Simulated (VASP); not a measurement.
# Al3Au: relaxation of cell and atoms with PBEsol

Al3Au:

```
CELL_PARAMETERS angstrom
-2.02533 2.02533 4.05660
2.02533 -2.02533 4.05660
2.02533 2.02533 -4.05660
ATOMIC_POSITIONS crystal
Au 0.00000 0.00000 0.00000
Al 0.50000 0.50000 0.00000
Al 0.25000 0.75000 0.50000
Al 0.75000 0.25000 0.50000
```

| Item | Value |
| --- | --- |
| Program | VASP 6.6.1 |
| Task | relaxation of cell and atoms |
| Functional | PBEsol |
| Potentials or basis | VASP PAW PBE potentials, release 64 (Au, Al) |
| Cutoff | 600 eV |
| k mesh | 9 × 9 × 9 |
| Occupations | fermi-dirac, width 0.05 eV |
| Spin | no spin polarisation |
| Dipole correction | no |
| Further INCAR settings | ALGO = Normal; EDIFF = 1e-07; IBRION = 2; EDIFFG = -0.01; NSW = 60; ISIF = 3 |

| Quantity | Value |
| --- | --- |
| Relaxed volume | 16.18 Å³/atom |
| Relaxed cell | a = 4.914 Å, b = 4.914 Å, c = 4.914 Å, α = 131.74°, β = 131.74°, γ = 70.65° |
| Space group after relaxing (to 0.1 Å) | I4/mmm (No. 139) |
| Energy gained by relaxing | 3.9 meV/atom |
| Ionic steps | 6 |
| Pressure after relaxing | 0.1 GPa |
| Band gap on the k mesh | zero (bands 10 and 11 overlap by 3.11 eV) |

The path:
```
step  energy change (eV)  largest force (eV/Å)  pressure (GPa)  volume (Å³)
   1              0.0000                0.0000           -2.66        66.56
   2             -0.0121                0.0000            1.38        63.93
   3             -0.0156                0.0000            0.01        64.75
   4             -0.0155                0.0000            0.07        64.71
   5             -0.0156                0.0000            0.07        64.72
   6             -0.0156                0.0000            0.07        64.72
```

Final structure:
```xyz
4
Lattice="-2.0089 2.0089 4.0091 2.0089 -2.0089 4.0091 2.0089 2.0089 -4.0091" Properties=species:S:1:pos:R:3 pbc="T T T"
Au    0.0000    4.0178    0.0000
Al    2.0089    2.0089    0.0000
Al    2.0089    0.0000    2.0045
Al    0.0000    2.0089    2.0045
```

Levels at points of the mesh, in eV from the Fermi level:
```csv
k point,band 6,band 7,band 8,band 9,band 10,band 11,band 12,band 13,band 14
"(0.00, 0.00, 0.00)",-5.43,-2.66,-0.02,-0.02,0.46,0.78,0.84,0.86,0.86
```

Run time: 2.9 min on 1 thread of Intel(R) Xeon(R) 6975P-C (Granite Rapids) (shared host), peak memory 0.3 GiB.

Caveat: the PAW data sets were made with another functional, which shifts forces and pressure a little; spin-orbit coupling is left out, which moves the levels of the heavy elements.
